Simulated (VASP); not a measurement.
**B2SbAs: single point with r2SCAN**

The system is B2SbAs.

```
As Sb B
1.0
     1.75949    1.01584    5.75336
    -1.75949    1.01584    5.75336
     0.00000   -2.03169    5.75336
As Sb B
1 1 2
Direct
  0.00133 0.00133 0.00133
  0.49926 0.49926 0.49926
  0.62999 0.62999 0.62999
  0.11942 0.11942 0.11942
```

```json
{
 "Program": "VASP 6.6.1",
 "Task": "single point",
 "Functional": "r2SCAN",
 "Potentials or basis": "VASP PAW PBE potentials, release 64 (As, Sb, B)",
 "Cutoff": "550 eV",
 "k mesh": "8 × 8 × 8",
 "Occupations": "gaussian, width 0.01 eV",
 "Spin": "no spin polarisation"
}
```

* Pressure: 4.3 GPa
* Largest force: 0.089 eV/Å
* Band gap on the k mesh: 0.84 eV (least direct gap 1.77 eV)

Forces in eV/Å, atoms in the order of the input:
```
As   0.000  0.000 -0.062
Sb   0.000  0.000  0.072
B    0.000  0.000  0.079
B    0.000  0.000 -0.089
```

Stress tensor (GPa, compression positive):
```
4.29 0.00 0.00
0.00 4.29 0.00
0.00 0.00 4.42
```

Levels at points of the mesh, in eV from the valence-band top:
| k point | band 4 | band 5 | band 6 | band 7 | band 8 | band 9 | band 10 | band 11 | band 12 | band 13 |
| --- | --- | --- | --- | --- | --- | --- | --- | --- | --- | --- |
| (0.00, 0.00, 0.00) | -2.32 | -2.32 | -0.34 | 0.00 | 0.00 | 1.77 | 2.99 | 2.99 | 3.08 | 4.18 |
| (0.50, 0.00, 0.00) | -7.90 | -5.27 | -4.85 | -3.91 | -2.99 | 1.64 | 2.56 | 5.21 | 5.54 | 6.60 |
| (0.50, 0.50, 0.00) | -9.09 | -4.48 | -4.47 | -2.08 | -1.97 | 0.91 | 1.24 | 2.49 | 4.46 | 4.58 |
| (0.50, 0.50, 0.50) | -5.06 | -2.02 | -2.02 | -0.80 | -0.80 | 1.77 | 3.50 | 3.97 | 3.97 | 4.98 |

Run time: 9.3 min on 1 thread of Intel Xeon 8481C, on a shared host, peak memory 0.41 GiB.

Caveat: the cell stands under pressure; the PAW data sets were made with another functional, which shifts forces and pressure a little; spin-orbit coupling is left out, which moves the levels of the heavy elements. A k mesh can miss the band edges.
